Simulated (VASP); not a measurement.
# TeWSe in VASP: further runs, part 2 of 2

VASP 6.6.1.

## Step 3: Single point, PBE+D3(BJ)

This run uses another cell than the first one.

Input file INCAR:

```
SYSTEM = TeWSe
  PREC = Accurate
  ENCUT = 400
  EDIFF = 1E-6
  ISMEAR = 0
  SIGMA = 0.01
  LREAL = .FALSE.
  LASPH = .TRUE.
  NELM = 120
  ALGO = Normal
  ISIF = 2
  LWAVE = .FALSE.
  LCHARG = .TRUE.
  LDIPOL = .TRUE.
  IDIPOL = 3
  DIPOL = 0.5 0.5 0.500
  GGA = PE
  IVDW = 12
  LELF = .TRUE.
  LVHAR = .TRUE.
  LVACPOTAV = .TRUE.
  NBANDS = 20
  GGA_COMPAT = .FALSE.
  NELMDL = -8
```

Input file KPOINTS:

```
Automatic mesh
0
G
  12 12 1
  0 0 0
```

Input file POSCAR:

```
TeWSe
1.0
    3.3410000000      0.0000000000      0.0000000000
   -1.6705000000      2.8933908740      0.0000000000
    0.0000000000      0.0000000000     32.0000000000
W Se Te
1 1 1
Direct
    0.0000000000      0.0000000000      0.5036864663
    0.3333333333      0.6666666667      0.5587109832
    0.6666666667      0.3333333333      0.4379297332
```

Potentials or basis: VASP PAW PBE potentials, release 64 (W_sv, Se, Te).

On the command line:

```
> cat potpaw_PBE.64/W_sv/POTCAR potpaw_PBE.64/Se/POTCAR potpaw_PBE.64/Te/POTCAR > POTCAR
> mpirun -np 1 vasp_std > vasp.out
```

OUTCAR:

```text
SYSTEM = TeWSe
   PREC = Accurate
   ENCUT = 400
   EDIFF = 1E-6
   ISMEAR = 0
   LREAL = .FALSE.
   LASPH = .TRUE.
   NELM = 120
   ISIF = 2
   GGA = PE
   IVDW = 12
   NELMDL = -8
 IVDW          = 12

 ion  position               nearest neighbor table
   1  0.000  0.000  0.504-   2 2.61   2 2.61   2 2.61   3 2.85   3 2.85   3 2.85
   2  0.333  0.667  0.559-   1 2.61   1 2.61   1 2.61
   3  0.667  0.333  0.438-   1 2.85   1 2.85   1 2.85

  LATTYP: Found a hexagonal cell.
 ALAT       =     3.3410000000
 C/A-ratio  =     9.5779706675

  Lattice vectors:

 A1 = (   3.3410000000,   0.0000000000,   0.0000000000)
 A2 = (  -1.6705000000,   2.8933908740,   0.0000000000)
 A3 = (   0.0000000000,   0.0000000000,  32.0000000000)

Analysis of symmetry for initial positions (statically):
=====================================================================
 Subroutine PRICEL returns:
 Original cell was already a primitive cell.

 Routine SETGRP: Setting up the symmetry group for a
 hexagonal supercell.

 Subroutine GETGRP returns: Found  6 space group operations
 (whereof  6 operations were pure point group operations)
 out of a pool of 24 trial point group operations.

The static configuration has the point symmetry C_3v.

Analysis of symmetry for dynamics (positions and initial velocities):
=====================================================================
 Subroutine PRICEL returns:
 Original cell was already a primitive cell.

 Routine SETGRP: Setting up the symmetry group for a
 hexagonal supercell.

 Subroutine GETGRP returns: Found  6 space group operations
 (whereof  6 operations were pure point group operations)
 out of a pool of 24 trial point group operations.

The dynamic configuration has the point symmetry C_3v.

 Subroutine INISYM returns: Found  6 space group operations
 (whereof  6 operations are pure point group operations),
 and found     1 'primitive' translations

----------------------------------------------------------------------------------------

                                     Primitive cell

  volume of cell :     309.3382

  direct lattice vectors                    reciprocal lattice vectors
     3.341000000  0.000000000  0.000000000     0.299311583  0.172807623  0.000000000
    -1.670500000  2.893390874  0.000000000     0.000000000  0.345615246  0.000000000
     0.000000000  0.000000000 32.000000000     0.000000000  0.000000000  0.031250000

  length of vectors
     3.341000000  3.341000000 32.000000000     0.345615246  0.345615246  0.031250000

  position of ions in fractional coordinates (direct lattice)
     0.000000000  0.000000000  0.503686466
     0.333333333  0.666666667  0.558710983
     0.666666667  0.333333333  0.437929733

  ion indices of the primitive-cell ions
   primitive index   ion index
                 1           1
                 2           2
                 3           3

----------------------------------------------------------------------------------------

 KPOINTS: Automatic mesh

Automatic generation of k-mesh.
 Grid dimensions read from file:
 generate k-points for:   12   12    1

 Generating k-lattice:

  Cartesian coordinates                     Fractional coordinates (reciprocal lattice)
     0.024942632  0.014400635  0.000000000     0.083333333  0.000000000  0.000000000
     0.000000000  0.028801271  0.000000000     0.000000000  0.083333333  0.000000000
     0.000000000  0.000000000  0.031250000     0.000000000  0.000000000  1.000000000

  Length of vectors
     0.028801271  0.028801271  0.031250000

  Shift w.r.t. Gamma in fractional coordinates (k-lattice)
     0.000000000  0.000000000  0.000000000

 Subroutine IBZKPT returns following result:
 ===========================================

 Found     19 irreducible k-points:

 Following reciprocal coordinates:
            Coordinates               Weight
  0.000000  0.000000  0.000000      1.000000
  0.083333  0.000000  0.000000      6.000000
  0.166667  0.000000  0.000000      6.000000
  0.250000  0.000000  0.000000      6.000000
  0.333333  0.000000  0.000000      6.000000
  0.416667  0.000000  0.000000      6.000000
[... 11 lines left out ...]
  0.333333  0.250000  0.000000     12.000000
  0.333333  0.333333  0.000000      2.000000
   k-points           NKPTS =     19   k-points in BZ     NKDIM =     19   number of bands    NBANDS=     20
   number of dos      NEDOS =    301   number of ions     NIONS =      3
   total plane-waves  NPLWV = 120960
   dimension x,y,z NGX =    24 NGY =   24 NGZ =  210
   dimension x,y,z NGXF=    48 NGYF=   48 NGZF=  420
   ions per type =               1   1   1
   NGX,Y,Z   is equivalent  to a cutoff of  11.94, 11.94, 10.91 a.u.
   NGXF,Y,Z  is equivalent  to a cutoff of  23.88, 23.88, 21.82 a.u.
 SYSTEM =  TeWSe
   PREC   = accura    normal or accurate (medium, high low for compatibility)
   ISTART =      0    job   : 0-new  1-cont  2-samecut
   ICHARG =      2    charge: 1-file 2-atom 10-const
   ISPIN  =      1    spin polarized calculation?
   LNONCOLLINEAR =      F non collinear calculations
   LSORBIT =      F    spin-orbit coupling
   LASPH  =      T    aspherical Exc in radial PAW
   ENCUT  =  400.0 eV  29.40 Ry    5.42 a.u.   5.45  5.45 52.18*2*pi/ulx,y,z
   NELM   =    120;   NELMIN=  2; NELMDL= -8     # of ELM steps
   EDIFF  = 0.1E-05   stopping-criterion for ELM
   LREAL  =      F    real-space projection
   EDIFFG = 0.1E-04   stopping-criterion for IOM
   NSW    =      0    number of steps for IOM
   IBRION =     -1    ionic relax: 0-MD 1-quasi-New 2-CG
   NFREE  =      0    steps in history (QN), initial steepest desc. (CG)
   ISIF   =      2    stress and relaxation
   ISYM   =      2    0-nonsym 1-usesym 2-fastsym
   POTIM  = 0.5000    time-step for ionic-motion
   TEBEG  =    0.0;   TEEND  =   0.0 temperature during run
   PSTRESS=    0.0 pullay stress
   NELECT =      26.0000    total number of electrons
   NUPDOWN=      -1.0000    fix difference up-down
   EMIN   =  10.00;   EMAX   =-10.00  energy-range for DOS
   EFERMI =   0.00;   METHOD = LEGACY
   ISMEAR =     0;   SIGMA  =   0.01  broadening in eV -4-tet -1-fermi 0-gaus
   EFERMI_NEDOS =   21; number of points for ismear=-14 and -15
   IALGO  =     38    algorithm
   IMIX   =      4    mixing-type and parameters
     AMIX     =   0.40;   BMIX     =  1.00
     AMIX_MAG =   1.60;   BMIX_MAG =  1.00
  volume/ion in A,a.u.               =     103.11       695.84
  Fermi-wavevector in a.u.,A,eV,Ry     =   0.717114  1.355149  6.996826  0.514252
  Thomas-Fermi vector in A             =   1.805710
   LORBIT       =      0    0 simple, 1 ext, 2 COOP (PROOUT), +10 PAW based schemes
   GGA     = PE    functional components
   LHFCALC =     F    Hartree Fock is set to
   AEXX    =    0.0000 exact exchange contribution
   IVDW    =    12    specifies the selected vdW correction
   LEPSILON=     F    determine dielectric tensor
   LRPA    =     F    only Hartree local field effects (RPA)
 non-spin polarized calculation
 Gauss-broadening in eV      SIGMA  =   0.01
  energy-cutoff  :      400.00
  volume of cell :      309.34
 maximum number of plane-waves:      5721
 NGX is ok and might be reduce to    24
   NGX = 11   NGY = 11   NGZ =105

 number of electron      26.0000000 magnetization

 dipolmoment           0.000000      0.000000      0.032748 electrons x Angstroem

 Free energy of the ion-electron system (eV)
  ---------------------------------------------------
  ext. energy  EPLUGINS =         0.00000000
  ---------------------------------------------------
  free energy    TOTEN  =       -19.69490626 eV

  energy without entropy =      -19.69490626  energy(sigma->0) =      -19.69490626

 E-fermi :  -1.5565     XC(G=0):  -2.7455

 val. band max:       -1.7625405857   @ k =   0.3333   0.3333   0.0000
 cond. band min:      -1.4354674493   @ k =   0.2500   0.2500   0.0000
 fundamental gap:      0.3270731364
 Fermi energy:        -1.5565162304

 k-point     1 :       0.0000    0.0000    0.0000
  band No.  band energies     occupation
      1     -76.2214      2.00000
      2     -40.4001      2.00000
      3     -40.3070      2.00000
      4     -40.3070      2.00000
      5     -16.1476      2.00000
      6     -15.0104      2.00000
[... 12 lines left out ...]
     19       2.2944      0.00000
[... 398 lines left out ...]
      4     -40.3649      2.00000
      5     -14.3814      2.00000
      6     -12.2404      2.00000
[... 12 lines left out ...]
     19       4.9438      0.00000
     20       5.2847      0.00000

------------------------ aborting loop because EDIFF is reached ----------------------------------------

 Edisp (eV)   -1.08435

 E8    (eV) :    -0.5285

  FORCE on cell =-STRESS in cart. coord.  units (eV):
  Direction    XX          YY          ZZ          XY          YZ          ZX
  --------------------------------------------------------------------------------------
  -------------------------------------------------------------------------------------
  Total      -2.07106    -2.07106    -5.29565     0.00000    -0.00000     0.00000
  in kB     -10.72679   -10.72679   -27.42811     0.00000    -0.00000     0.00000
  external pressure =      -16.29 kB  Pullay stress =        0.00 kB

 VOLUME and BASIS-vectors are now :
 -----------------------------------------------------------------------------
  energy-cutoff  :      400.00
  volume of cell :      309.34
      direct lattice vectors                 reciprocal lattice vectors
     3.341000000  0.000000000  0.000000000     0.299311583  0.172807623  0.000000000
    -1.670500000  2.893390874  0.000000000     0.000000000  0.345615246  0.000000000
     0.000000000  0.000000000 32.000000000     0.000000000  0.000000000  0.031250000

 POSITION                                       TOTAL-FORCE (eV/Angst)
 -----------------------------------------------------------------------------------
      0.00000      0.00000     16.11797        -0.000000     -0.000000      0.145519
     -0.00000      1.92893     17.87875         0.000000     -0.000000     -1.443564
      1.67050      0.96446     14.01375        -0.000000      0.000000      1.298045
 -----------------------------------------------------------------------------------
    total drift:                                0.000000      0.000000     -0.000177

  FREE ENERGIE OF THE ION-ELECTRON SYSTEM (eV)
  ---------------------------------------------------
  free  energy   TOTEN  =       -20.7792538190 eV

  energy  without entropy=      -20.7792538190  energy(sigma->0) =      -20.77925382

 vacuum level on the upper side and lower side of the slab         2.910         2.297
```

Wall time 4.2 min (1 thread of Intel Xeon (Emerald Rapids), shared host); peak memory 0.39 GiB.

What came out:

```
Free energy                : -20.7793 eV
Largest force              : 1.444 eV/Å
Band gap on the k mesh     : 0.33 eV (least direct gap 0.46 eV)
Dispersion energy per atom : -0.361 eV
```

Forces in eV/Å, atoms in the order of the input:
```
W    0.000  0.000  0.146
Se   0.000  0.000 -1.444
Te   0.000  0.000  1.298
```

Caveat: spin-orbit coupling is left out, which moves the levels of the heavy elements.
